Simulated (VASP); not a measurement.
# Eu (Im-3m) in VASP: a series of runs

The runs below take Eu through single point, with PBEsol.

Program: VASP 6.6.1. These are calculated values, not measurements. Logs are shortened: lines on timing, memory, paths and dates and some standing lists are left out, and cuts for length are marked.

**1. The cell of the first run**

Symmetry: Im-3m, No. 229, cubic system. Conventional cell: a = 3.125 Å, b = 3.125 Å, c = 3.125 Å, α = 90.00°, β = 90.00°, γ = 90.00°. Within 3.6 Å of Eu (site symmetry m-3m) lie 14 Eu at 2.71 to 3.12 Å.

**2. Single point, PBEsol**

INCAR reads:

```
PREC = Accurate
ENCUT = 600
EDIFF = 1E-6
ISMEAR = 0
SIGMA = 0.1
LREAL = F
LASPH = T
NELM = 200
ALGO = Normal
ISIF = 2
LWAVE = F
LCHARG = F
GGA = PS
NBANDS = 14
GGA_COMPAT = F
LMAXMIX = 6
```

KPOINTS reads:

```
regular mesh
0
Gamma
  14 14 14
```

POSCAR reads:

```
Eu
1.0
   -1.5624744189      1.5624744189      1.5624744189
    1.5624744189     -1.5624744189      1.5624744189
    1.5624744189      1.5624744189     -1.5624744189
Eu
1
Direct
    0.0000000000      0.0000000000      0.0000000000
```

Potentials or basis: VASP PAW PBE potentials, release 64 (Eu).

Started as:

```sh
> cat potpaw_PBE.64/Eu/POTCAR > POTCAR
> mpirun -np 1 vasp_std > vasp.out
```

OUTCAR:

```text
PREC = Accurate
   ENCUT = 600
   EDIFF = 1E-6
   ISMEAR = 0
   LREAL = F
   LASPH = T
   NELM = 200
   ISIF = 2
   GGA = PS

 ion  position               nearest neighbor table
   1  0.000  0.000  0.000-

  LATTYP: Found a body centered cubic cell.
 ALAT       =     3.1249488378

  Lattice vectors:

 A1 = (  -1.5624744189,   1.5624744189,   1.5624744189)
 A2 = (   1.5624744189,  -1.5624744189,   1.5624744189)
 A3 = (   1.5624744189,   1.5624744189,  -1.5624744189)

Analysis of symmetry for initial positions (statically):
=====================================================================
 Subroutine PRICEL returns:
 Original cell was already a primitive cell.

 Routine SETGRP: Setting up the symmetry group for a
 body centered cubic supercell.

 Subroutine GETGRP returns: Found 48 space group operations
 (whereof 48 operations were pure point group operations)
 out of a pool of 48 trial point group operations.

The static configuration has the point symmetry O_h .

Analysis of symmetry for dynamics (positions and initial velocities):
=====================================================================
 Subroutine PRICEL returns:
 Original cell was already a primitive cell.

 Routine SETGRP: Setting up the symmetry group for a
 body centered cubic supercell.

 Subroutine GETGRP returns: Found 48 space group operations
 (whereof 48 operations were pure point group operations)
 out of a pool of 48 trial point group operations.

The dynamic configuration has the point symmetry O_h .

 Subroutine INISYM returns: Found 48 space group operations
 (whereof 48 operations are pure point group operations),
 and found     1 'primitive' translations

----------------------------------------------------------------------------------------

                                     Primitive cell

  volume of cell :      15.2580

  direct lattice vectors                    reciprocal lattice vectors
    -1.562474419  1.562474419  1.562474419     0.000000000  0.320005239  0.320005239
     1.562474419 -1.562474419  1.562474419     0.320005239  0.000000000  0.320005239
     1.562474419  1.562474419 -1.562474419     0.320005239  0.320005239  0.000000000

  length of vectors
     2.706285079  2.706285079  2.706285079     0.452555749  0.452555749  0.452555749

  position of ions in fractional coordinates (direct lattice)
     0.000000000  0.000000000  0.000000000

  ion indices of the primitive-cell ions
   primitive index   ion index
                 1           1
[... 75 lines left out ...]
   NSW    =      0    number of steps for IOM
   IBRION =     -1    ionic relax: 0-MD 1-quasi-New 2-CG
   NFREE  =      0    steps in history (QN), initial steepest desc. (CG)
   ISIF   =      2    stress and relaxation
   ISYM   =      2    0-nonsym 1-usesym 2-fastsym
   POTIM  = 0.5000    time-step for ionic-motion
   TEBEG  =    0.0;   TEEND  =   0.0 temperature during run
   PSTRESS=    0.0 pullay stress
   NELECT =      17.0000    total number of electrons
   NUPDOWN=      -1.0000    fix difference up-down
   EMIN   =  10.00;   EMAX   =-10.00  energy-range for DOS
   EFERMI =   0.00;   METHOD = LEGACY
   ISMEAR =     0;   SIGMA  =   0.10  broadening in eV -4-tet -1-fermi 0-gaus
   EFERMI_NEDOS =   21; number of points for ismear=-14 and -15
   IALGO  =     38    algorithm
   IMIX   =      4    mixing-type and parameters
     AMIX     =   0.40;   BMIX     =  1.00
     AMIX_MAG =   1.60;   BMIX_MAG =  1.00
  volume/ion in A,a.u.               =      15.26       102.97
  Fermi-wavevector in a.u.,A,eV,Ry     =   1.697168  3.207183 39.189949  2.880380
  Thomas-Fermi vector in A             =   2.777898
   LORBIT       =      0    0 simple, 1 ext, 2 COOP (PROOUT), +10 PAW based schemes
   GGA     = PS    functional components
   LHFCALC =     F    Hartree Fock is set to
   AEXX    =    0.0000 exact exchange contribution
   IVDW    =     0    specifies the selected vdW correction
   LEPSILON=     F    determine dielectric tensor
   LRPA    =     F    only Hartree local field effects (RPA)
 non-spin polarized calculation
 Gauss-broadening in eV      SIGMA  =   0.10
  energy-cutoff  :      600.00
  volume of cell :       15.26
 maximum number of plane-waves:       531
 NGX is ok and might be reduce to    24

 number of electron      17.0000000 magnetization

 Free energy of the ion-electron system (eV)
  ---------------------------------------------------
  ext. energy  EPLUGINS =         0.00000000
  ---------------------------------------------------
  free energy    TOTEN  =        -5.05708884 eV

  energy without entropy =       -5.02707570  energy(sigma->0) =       -5.04208227

 E-fermi :   7.3401     XC(G=0): -14.3631

 val. band max:        7.3372717571   @ k =   0.2857   0.2857   0.0714
 cond. band min:       7.3415284128   @ k =   0.2857   0.1429   0.1429
 fundamental gap:      0.0042566557
 Fermi energy:         7.3400980948

 k-point     1 :       0.0000    0.0000    0.0000
  band No.  band energies     occupation
      1     -34.5120      2.00000
      2      -9.3154      2.00000
      3      -9.3154      2.00000
      4      -9.3154      2.00000
      5       5.3703      2.00000
      6       6.4651      2.00000
      7       6.4651      2.00000
      8       6.4651      2.00000
      9       7.7363      0.00000
     10       7.7363      0.00000
     11       7.7363      0.00000
     12       8.1371      0.00000
     13      10.4756      0.00000
     14      10.4756      0.00000
[... 377 lines left out ...]
      1     -32.7331      2.00000
      2     -14.5395      2.00000
      3     -13.6442      2.00000
      4     -10.2876      2.00000
      5       5.9088      2.00000
      6       6.7108      2.00000
      7       6.8149      2.00000
      8       7.1328      1.99663
      9       7.5504      0.00293
     10       7.5677      0.00128
     11       7.7184      0.00000
     12       8.1729      0.00000
     13       9.9427      0.00000
     14      11.4828      0.00000

 [... further k-points ...]
[... 5 lines left out ...]
  --------------------------------------------------------------------------------------
  -------------------------------------------------------------------------------------
  Total        1.3436768      1.3436768      1.3436768      0.0000000      0.0000000     -0.0000000
  in kB      141.0933873    141.0933873    141.0933873      0.0000000      0.0000000     -0.0000000
  external PRESSURE =     141.0933873 kB  Pullay stress =       0.0000000 kB

 VOLUME and BASIS-vectors are now :
 -----------------------------------------------------------------------------
  energy-cutoff  :      600.00
  volume of cell :       15.26
      direct lattice vectors                 reciprocal lattice vectors
    -1.562474419  1.562474419  1.562474419     0.000000000  0.320005239  0.320005239
     1.562474419 -1.562474419  1.562474419     0.320005239  0.000000000  0.320005239
     1.562474419  1.562474419 -1.562474419     0.320005239  0.320005239  0.000000000

 POSITION                                       TOTAL-FORCE (eV/Angst)
 -----------------------------------------------------------------------------------
      0.00000      0.00000      0.00000         0.000000     -0.000000      0.000000
 -----------------------------------------------------------------------------------
    total drift:                                0.000000      0.000000     -0.000000

  FREE ENERGIE OF THE ION-ELECTRON SYSTEM (eV)
  ---------------------------------------------------
  free  energy   TOTEN  =        -5.0570888378 eV

  energy  without entropy=       -5.0270757009  energy(sigma->0) =       -5.04208227
```

stdout:

```text
POSCAR found type information on POSCAR Eu
 POSCAR found :  1 types and       1 ions
 scaLAPACK will be used
 -----------------------------------------------------------------------------
|                                                                             |
|                                                                             |
|     You enforced a specific xc type in the INCAR file but a different       |
|     I HOPE YOU KNOW WHAT YOU ARE DOING!                                     |
|                                                                             |
 -----------------------------------------------------------------------------

 LDA part: xc-table for (Slater+PW92), standard interpolation
 POSCAR, INCAR and KPOINTS ok, starting setup
 FFT: planning ... GRIDC
 FFT: planning ... GRID_SOFT
 FFT: planning ... GRID
 WAVECAR not read
 entering main loop
```

It took 41 s on 1 thread of Intel Xeon (Emerald Rapids), shared host; peak memory 0.18 GiB.

What came out:

```yaml
Free_energy: -5.0571 eV
Pressure: 14.1 GPa
Band_gap_on_the_k_mesh: zero (an odd number of electrons rules out a gap without spin polarisation)
```

Levels at points of the mesh, in eV from the Fermi level:
```
           k point  band 6  band 7  band 8  band 9  band 10  band 11  band 12  band 13
(0.00, 0.00, 0.00)   -0.87   -0.87   -0.87    0.40     0.40     0.40     0.80     3.14
(0.50, 0.00, 0.00)   -0.74   -0.73   -0.45   -0.15     0.20     0.34     0.40     0.56
(0.50, 0.50, 0.50)   -4.65   -0.62   -0.09   -0.09    -0.09     0.54     0.54     0.54
```

Caveat: the cell stands under pressure; the PAW data sets were made with another functional, which shifts forces and pressure a little; spin-orbit coupling is left out, which moves the levels of the heavy elements; semilocal functionals describe open f shells poorly, which spoils levels, moments and volumes. Spin polarisation is off, so any magnetic state and its effect on volume and gap are missing.

**3. Single point, PBEsol**

This run uses another cell than the first one, of 48.86 Å³/atom.

INCAR reads:

```
PREC = Accurate ; ENCUT = 600
EDIFF = 1E-6 ; ISMEAR = 0
SIGMA = 0.1 ; LREAL = F
LASPH = T ; NELM = 200
ALGO = Normal ; ISIF = 2
LWAVE = F ; LCHARG = T
GGA = PS ; LELF = T
LVHAR = T ; NBANDS = 14
GGA_COMPAT = F ; LMAXMIX = 6
```

KPOINTS reads:

```
Automatic mesh
0
Gamma
  6 6 6
```

POSCAR reads:

```
Eu
1.0
   -2.3030000000      2.3030000000      2.3030000000
    2.3030000000     -2.3030000000      2.3030000000
    2.3030000000      2.3030000000     -2.3030000000
Eu
1
Direct
    0.0000000000      0.0000000000      0.0000000000
```

Potentials or basis: VASP PAW PBE potentials, release 64 (Eu).

Started as:

```sh
> cat potpaw_PBE.64/Eu/POTCAR > POTCAR
> mpirun -np 1 vasp_std > vasp.out
```

OUTCAR:

```text
PREC = Accurate
   ENCUT = 600
   EDIFF = 1E-6
   ISMEAR = 0
   LREAL = F
   LASPH = T
   NELM = 200
   ISIF = 2
   GGA = PS

 ion  position               nearest neighbor table
   1  0.000  0.000  0.000-

  LATTYP: Found a body centered cubic cell.
 ALAT       =     4.6060000000

  Lattice vectors:

 A1 = (  -2.3030000000,   2.3030000000,   2.3030000000)
 A2 = (   2.3030000000,  -2.3030000000,   2.3030000000)
 A3 = (   2.3030000000,   2.3030000000,  -2.3030000000)

Analysis of symmetry for initial positions (statically):
=====================================================================
 Subroutine PRICEL returns:
 Original cell was already a primitive cell.

 Routine SETGRP: Setting up the symmetry group for a
 body centered cubic supercell.

 Subroutine GETGRP returns: Found 48 space group operations
 (whereof 48 operations were pure point group operations)
 out of a pool of 48 trial point group operations.

The static configuration has the point symmetry O_h .

[... 157 lines left out ...]
  band No.  band energies     occupation
      1     -39.8965      2.00000
      2     -18.6660      2.00000
      3     -18.6660      2.00000
      4     -18.6660      2.00000
      5      -2.4066      2.00000
      6       1.2686      1.68815
      7       1.2686      1.68815
      8       1.2686      1.68815
      9       1.4012      0.38754
     10       1.4012      0.38752
     11       1.4012      0.38752
     12       1.4601      0.08976
     13       3.3253      0.00000
     14       3.3253      0.00000
[... 241 lines left out ...]
      1     -39.8643      2.00000
      2     -18.8630      2.00000
      3     -18.8630      2.00000
      4     -18.8630      2.00000
      5       0.8800      2.00000
      6       0.8800      2.00000
      7       1.2875      1.54302
      8       1.3047      1.38334
      9       1.3047      1.38333
     10       1.3047      1.38333
     11       1.4208      0.25395
     12       1.4208      0.25395
     13       1.4208      0.25395
     14       5.9476      0.00000

------------------------ aborting loop because EDIFF is reached ----------------------------------------

  FORCE on cell =-STRESS in cart. coord.  units (eV):
  Direction    XX          YY          ZZ          XY          YZ          ZX
  --------------------------------------------------------------------------------------
  -------------------------------------------------------------------------------------
  Total       -1.8294426     -1.8294426     -1.8294426      0.0000000      0.0000000      0.0000000
  in kB      -59.9912026    -59.9912026    -59.9912026      0.0000000      0.0000000      0.0000000
  external PRESSURE =     -59.9912026 kB  Pullay stress =       0.0000000 kB

 VOLUME and BASIS-vectors are now :
 -----------------------------------------------------------------------------
  energy-cutoff  :      600.00
  volume of cell :       48.86
      direct lattice vectors                 reciprocal lattice vectors
    -2.303000000  2.303000000  2.303000000     0.000000000  0.217108120  0.217108120
     2.303000000 -2.303000000  2.303000000     0.217108120  0.000000000  0.217108120
     2.303000000  2.303000000 -2.303000000     0.217108120  0.217108120  0.000000000

 POSITION                                       TOTAL-FORCE (eV/Angst)
 -----------------------------------------------------------------------------------
      0.00000      0.00000      0.00000         0.000000     -0.000000     -0.000000
 -----------------------------------------------------------------------------------
    total drift:                                0.000000      0.000000     -0.000000

  FREE ENERGIE OF THE ION-ELECTRON SYSTEM (eV)
  ---------------------------------------------------
  free  energy   TOTEN  =        -4.1676722801 eV

  energy  without entropy=       -3.8662872840  energy(sigma->0) =       -4.01697978
```

OSZICAR:

```text
N       E                     dE             d eps       ncg     rms          rms(c)
DAV:   1     0.122688296177E+03    0.12269E+03   -0.67223E+03   480   0.529E+03
DAV:   2     0.146074187996E+02   -0.10808E+03   -0.97006E+02   644   0.260E+02
DAV:   3    -0.257425441577E+01   -0.17182E+02   -0.16744E+02   698   0.115E+02
[... 14 lines left out ...]
DAV:  18    -0.416782086384E+01    0.60912E-04   -0.85157E-06   726   0.618E-02    0.544E-01
DAV:  19    -0.416770504785E+01    0.11582E-03   -0.10866E-04   586   0.289E-01    0.723E-01
DAV:  20    -0.416767042791E+01    0.34620E-04   -0.48916E-05   788   0.102E-01    0.565E-01
DAV:  21    -0.416767160903E+01   -0.11811E-05   -0.20484E-05   696   0.667E-02    0.131E-01
DAV:  22    -0.416767228011E+01   -0.67108E-06   -0.11857E-06   382   0.121E-02
   1 F= -.41676723E+01 E0= -.40169798E+01  d E =-.301385E+00
```

Wall time 20 s (1 thread of Intel Xeon (Emerald Rapids), shared host); peak memory 0.19 GiB.

What came out:

- Free energy: -4.1677 eV
- Pressure: -6.0 GPa
- Band gap on the k mesh: zero (an odd number of electrons rules out a gap without spin polarisation)

Levels at points of the mesh, in eV from the Fermi level:
| k point | band 6 | band 7 | band 8 | band 9 | band 10 | band 11 |
| --- | --- | --- | --- | --- | --- | --- |
| (0.00, 0.00, 0.00) | -0.07 | -0.07 | -0.07 | 0.06 | 0.06 | 0.06 |
| (0.50, 0.00, 0.00) | -0.07 | -0.06 | -0.02 | 0.03 | 0.04 | 0.06 |
| (0.50, 0.50, 0.50) | -0.46 | -0.05 | -0.04 | -0.04 | -0.04 | 0.08 |

Caveat: the cell stands under tension; the PAW data sets were made with another functional, which shifts forces and pressure a little; spin-orbit coupling is left out, which moves the levels of the heavy elements; semilocal functionals describe open f shells poorly, which spoils levels, moments and volumes.
